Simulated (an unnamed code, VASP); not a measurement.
## CdSiN2: VASP beside the unnamed code

```
CELL_PARAMETERS angstrom
3.24202 0.00000 0.00000
-1.62101 2.80767 0.00000
0.00000 0.00000 5.64736
ATOMIC_POSITIONS crystal
Cd 0.33333 0.66667 0.00438
Si 0.66667 0.33333 0.52282
N 0.33333 0.66667 0.41144
N 0.66667 0.33333 0.81135
```

Change from the starting cell: epitaxial_xy strain +4.0%.

Alike in both runs: task single point; functional PBE; k mesh 12 × 12 × 4; occupations fermi-dirac, width 0.02 eV; no spin polarisation.

|  | VASP | unnamed code |
| --- | --- | --- |
| version | VASP 6.6.1 | unnamed code |
| potentials or method | VASP PAW PBE potentials, release 64 (Cd, Si, N) | plane waves, PAW |
| plane-wave cutoff (eV) | 600 | 420 |
| valence electrons in the cell | 26 | 34 |

|  | VASP | unnamed code | unnamed code less VASP |
| --- | --- | --- | --- |
| pressure (GPa) | -1.5 | -2.3 | -0.78 |
| traceless stress, the component that is largest in VASP (GPa) | 7.16 | 7.21 | +0.046 |
| rms of the force components (eV/Å) | 0.135 | 0.144 | +0.0081 |

Atom by atom the forces differ by 0.045 eV/Å (rms over components). VASP's potentials hold 26 valence electrons a cell and the unnamed code's 34, so a difference there can come from the potentials and not from the codes.

Time and hardware:

|  | VASP | unnamed code |
| --- | --- | --- |
| wall time | not given | 8.2 s |
| run on | 1 core | 4 threads |
| processor | Intel Xeon 8259CL | Intel Xeon at 2.5 GHz (Skylake/Cascade Lake) |
| launch command | `mpirun -np 1 vasp_std > vasp.out` | `dft run input.yaml --threads 4 --pin off --max-ram 4608MiB --backend cpu --events-out ev --progress --plain --runs-dir out` |

Each time is that of a single run on a host shared with other jobs, which can slow it. A run may also have computed things that aren't shown. The unnamed code was a development build.
